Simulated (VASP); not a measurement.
Here is a VASP 6.6.1 calculation.

INCAR

```
PREC = Accurate ; ENCUT = 520
EDIFF = 1E-6 ; ISMEAR = 0
SIGMA = 0.01 ; LREAL = False
LASPH = True ; NELM = 100
ALGO = Normal ; ISIF = 2
LWAVE = False ; LCHARG = False
GGA = PS ; NBANDS = 15
```

File KPOINTS:

```
Automatic mesh
0
Gamma
  6 6 6
```

Contents of POSCAR:

```
CaO
1.0
    0.0000000000      2.3975473901      2.3975473901
    2.3975473901      0.0000000000      2.3975473901
    2.3975473901      2.3975473901      0.0000000000
Ca O
1 1
Direct
    0.0000000000      0.0000000000      0.0000000000
    0.5000000000      0.5000000000      0.5000000000
```

Potentials or basis: VASP PAW PBE potentials, release 64 (Ca_sv, O).

Run with:

```console
$ cat potpaw_PBE.64/Ca_sv/POTCAR potpaw_PBE.64/O/POTCAR > POTCAR
$ mpirun -np 1 vasp_std > vasp.out
```

Q: Predict the pressure.

A: -1.4 GPa.

Q: Estimate the band gap on the k mesh.

A: 3.53 eV (least direct gap 3.91 eV).

Caveat: the PAW data sets were made with another functional, which shifts forces and pressure a little. A k mesh can miss the band edges.

Timing: the PBEsol single point behind this (2 atoms in its input) took 6.7 s of wall time on one MPI rank of Intel Xeon Platinum 8488C (Sapphire Rapids). The host was shared with other jobs, which can slow a run.
